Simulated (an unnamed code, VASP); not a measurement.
**TaSi2: VASP beside the unnamed code**

```xyz
3
Lattice="2.2640 1.3071 2.9742 -2.2640 1.3071 2.9742 0.0000 -2.6142 2.9742" Properties=species:S:1:pos:R:3 pbc="T T T"
Ta    0.0000    0.0000    4.4613
Si    0.0000    0.0000    1.8302
Si    0.0000    0.0000    7.0925
```

Alike in both runs: functional PBE; k mesh 12 × 12 × 12; occupations gaussian, width 0.1 eV; no spin polarisation.

The unnamed code relaxed the structure, and its values are those at the end. VASP's run is a single point on that final structure, the one shown.

|  | VASP | unnamed code |
| --- | --- | --- |
| version | VASP 6.6.1 | unnamed code |
| potentials or method | VASP PAW PBE potentials, release 64 (Ta_pv, Si) | scalar-relativistic, plane waves, PAW |
| plane-wave cutoff (eV) | 520 | 420 |
| valence electrons in the cell | 19 | 21 |

```csv
,VASP,unnamed code,unnamed code less VASP
gap on the k mesh at the Fermi level (eV),none,none,-
pressure (GPa),0.0,0.0,-0.04
```

A gap of «none» marks a metal or a gap that the smearing closes. The functional is the same, so the differences come from potentials, cutoffs and numerics. VASP's potentials hold 19 valence electrons a cell and the unnamed code's 21, so a difference there can come from the potentials and not from the codes.

Neither program's run includes spin-orbit coupling.

Cost of the runs:

- unnamed code: 24 s of wall time on 1 thread of an Intel Xeon 6975P-C (Granite Rapids), started by `dft run input.yaml --threads 1 --pin off --max-ram 2560MiB --backend cpu --events-out ev --progress --plain --runs-dir out`.

Each run was timed once on a host shared with other jobs, which can slow it. The unnamed code's time covers its whole relaxation, of 6 steps. The unnamed code was a development build. These times show the scale of the cost.
